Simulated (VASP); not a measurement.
Sb:

```xyz
1
Lattice="-1.8959 1.8959 1.8959 1.8959 -1.8959 1.8959 1.8959 1.8959 -1.8959" Properties=species:S:1:pos:R:3 pbc="T T T"
Sb    0.0000    0.0000    0.0000
```

This isn't the form of Sb at room conditions, which is rhombohedral.

Base run:

```yaml
Program: VASP 6.6.1
Functional: r2SCAN
Dispersion: D4
Potentials_or_basis: VASP PAW PBE potentials, release 64 (Sb)
Cutoff: 550 eV
k_mesh: 17 × 17 × 17
Occupations: fermi-dirac, width 0.05 eV
Spin: no spin polarisation
```

Its results: band gap on the k mesh zero (an odd number of electrons rules out a gap without spin polarisation); pressure -1.8 GPa.

Task: The run is repeated on the same cell with these changes: dispersion from D4 to none. What comes out?

Result: Band gap on the k mesh zero (an odd number of electrons rules out a gap without spin polarisation); pressure -0.8 GPa.

Dispersion adds attraction, which lowers the pressure at fixed volume and, as a term added to the energy, leaves the levels alone.

Caveats: the PAW data sets were made with another functional, which shifts forces and pressure a little; spin-orbit coupling is left out, which moves the levels of the heavy elements; an odd number of electrons without spin polarisation forces a metal; a magnetic or distorted state may lie lower.

Wall times: r2SCAN+D4 single point, 87 s; r2SCAN single point, 99 s. They ran on one MPI rank of Intel Xeon 8481C. Launch command: `mpirun -np 1 vasp_std > vasp.out`. This isn't a like-for-like benchmark. The hosts were shared with other jobs, which can slow a run.
